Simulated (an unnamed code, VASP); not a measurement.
## One calculation of Zr, two programs

The input INCAR:

```
SYSTEM = Zr
PREC = Accurate
ENCUT = 400
EDIFF = 1E-6
ISMEAR = 1
SIGMA = 0.1
LREAL = .FALSE.
LASPH = .TRUE.
NELM = 120
ALGO = Normal
ISIF = 2
LWAVE = .FALSE.
LCHARG = .FALSE.
LDIPOL = .TRUE.
IDIPOL = 3
DIPOL = 0.5 0.5 0.373
GGA = PS
IVDW = 12
NBANDS = 25
GGA_COMPAT = .FALSE.
NELMDL = -8
```

The input KPOINTS:

```
Automatic mesh
0
G
  12 12 1
  0 0 0
```

Contents of POSCAR:

```
Zr
1.0
    3.2404418038      0.0000000000      0.0000000000
   -1.6202209019      2.8063049216      0.0000000000
    0.0000000000      0.0000000000     25.2891205147
Zr
3
Direct
    0.3333333333      0.6666666667      0.2767988707
    0.6666666667      0.3333333333      0.3711111148
    0.3333333333      0.6666666667      0.4699926397
```

Input for the unnamed code:

```yaml
crystal:
  lattice:
    - [3.2404418038, 0.0, 0.0]
    - [-1.6202209019, 2.8063049216, 0.0]
    - [0.0, 0.0, 25.2891205147]
  atoms:
    - { symbol: Zr, position: [0.3333333333, 0.6666666667, 0.2767988707] }
    - { symbol: Zr, position: [0.6666666667, 0.3333333333, 0.3711111148] }
    - { symbol: Zr, position: [0.3333333333, 0.6666666667, 0.4699926397] }
basis:
  ecutwfc: 420
kpoints:
  mp_grid: { grid: [12, 12, 1] }
hamiltonian:
  xc: pbesol
  dispersion: d3bj
scf:
  occupations: { method: methfessel_paxton, width: 0.1 }
  n_extra_bands: 7
  max_iter: 160
output:
  forces: true
  eigenvalues: true
  write_density: true
  write_potential: true
  elf: true
  volumetric_format: npy
efield:
  axis: 3
  dipole_correction: true
```

Alike in both runs: task single point; functional PBEsol; dispersion D3(BJ); k mesh 12 × 12 × 1; occupations methfessel-paxton of order 1, width 0.1 eV; no spin polarisation.

|  | VASP | unnamed code |
| --- | --- | --- |
| version | VASP 6.6.1 | unnamed code |
| potentials or method | VASP PAW PBE potentials, release 64 (Zr_sv) | scalar-relativistic, plane waves, PAW |
| plane-wave cutoff (eV) | 400 | 420 |
| valence electrons in the cell | 36 | 36 |

|  | VASP | unnamed code | unnamed code less VASP |
| --- | --- | --- | --- |
| gap on the k mesh at the Fermi level (eV) | none | none | - |
| rms of the force components (eV/Å) | 0.159 | 0.159 | +0.0007 |

VASP's potentials were made for PBE, not for PBEsol. Atom by atom the forces differ by 0.004 eV/Å (rms over components). A gap of «none» marks a metal or a gap that the smearing closes. The unnamed code's warnings: xc potential rough in thin density.

How long it took:

|  | unnamed code | VASP |
| --- | --- | --- |
| wall time | 3 s | not given |
| run on | 2 threads | 1 core |
| processor | Intel Xeon 6975P-C (Granite Rapids) | Intel Xeon 8259CL |
| launch command | `dft run input.yaml --threads 2 --pin off --max-ram 5120MiB --backend cpu --events-out ev --progress --plain --runs-dir out` | `mpirun -np 1 vasp_std > vasp.out` |

Each time is that of a single run on a host shared with other jobs, which can slow it. A run may also have computed things that aren't shown. The unnamed code was a development build.
